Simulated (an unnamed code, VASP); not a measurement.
# One calculation of CdSe, two programs

```
Cd Se
1.0
     4.29732    0.00000    0.00000
    -2.14866    3.72159    0.00000
     0.00000    0.00000    7.00588
Cd Se
2 2
Cartesian
  0.0000 2.4811 -0.0033
  2.1487 1.2405 3.4996
  0.0000 2.4811 2.6305
  2.1487 1.2405 6.1335
```

Change from the starting cell: hydrostatic strain -1.0%.

Alike in both runs: task single point; functional r2SCAN; k mesh 12 × 12 × 4; no spin polarisation.

|  | VASP | unnamed code |
| --- | --- | --- |
| version | VASP 6.6.1 | unnamed code |
| potentials or method | VASP PAW PBE potentials, release 64 (Cd, Se) | plane waves, PAW |
| plane-wave cutoff (eV) | 550 | 500 |
| occupations | gaussian, width 0.01 eV | fixed |
| valence electrons in the cell | 36 | 72 |

```tsv
	VASP	unnamed code	unnamed code less VASP
gap on the k mesh at the Fermi level (eV)	1.17	1.18	+0.010
pressure (GPa)	1.9	1.7	-0.26
```

VASP's potentials were made for PBE, not for r2SCAN. VASP's potentials hold 36 valence electrons a cell and the unnamed code's 72, so a difference there can come from the potentials and not from the codes.

How long it took:

- unnamed code: 19 s of wall time on 2 threads of an AMD EPYC 7R13 (Zen 3), started by `dft run input.yaml --threads 2 --pin off --max-ram 20275MiB --backend cpu --events-out ev --progress --plain --runs-dir out`.

Each run was timed once on a host shared with other jobs, which can slow it. A run may also have computed things that aren't shown. The unnamed code was a development build. These times show the scale of the cost.
